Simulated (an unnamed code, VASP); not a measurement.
**Two plane-wave programs on Se**

```
Se
1.0
     4.36620    0.00000    0.00000
    -2.18310    3.78124    0.00000
     0.00000    0.00000    4.95360
Se
3
Direct
  0.22540 0.00000 0.83333
  0.00000 0.22540 0.16667
  0.77460 0.77460 0.50000
```

Alike in both runs: task relaxation of cell and atoms; functional LDA; k mesh 12 × 12 × 8; occupations gaussian, width 0.05 eV; no spin polarisation.

|  | VASP | unnamed code |
| --- | --- | --- |
| version | VASP 6.6.1 | unnamed code |
| potentials or method | VASP PAW LDA potentials, release 64 (Se), cutoff 600 eV | scalar-relativistic, plane waves, PAW |
| valence electrons in the cell | 18 | 48 |

The unnamed code gave:

- relaxed volume (Å³/atom): 23.02
- relaxed length of the cell vector where the two differ most in proportion (Å): 5.120

**Question.** Which values does VASP return?

**Answer.** Relaxed volume (Å³/atom): 23.03; relaxed length of the cell vector where the two differ most in proportion (Å): 5.124.

LDA's correlation is that of Perdew and Zunger in VASP and of Perdew and Wang (1992) in the unnamed code. VASP's potentials hold 18 valence electrons a cell and the unnamed code's 48, so a difference there can come from the potentials and not from the codes.

Noted on VASP's run: the volume moved by over 15 %.
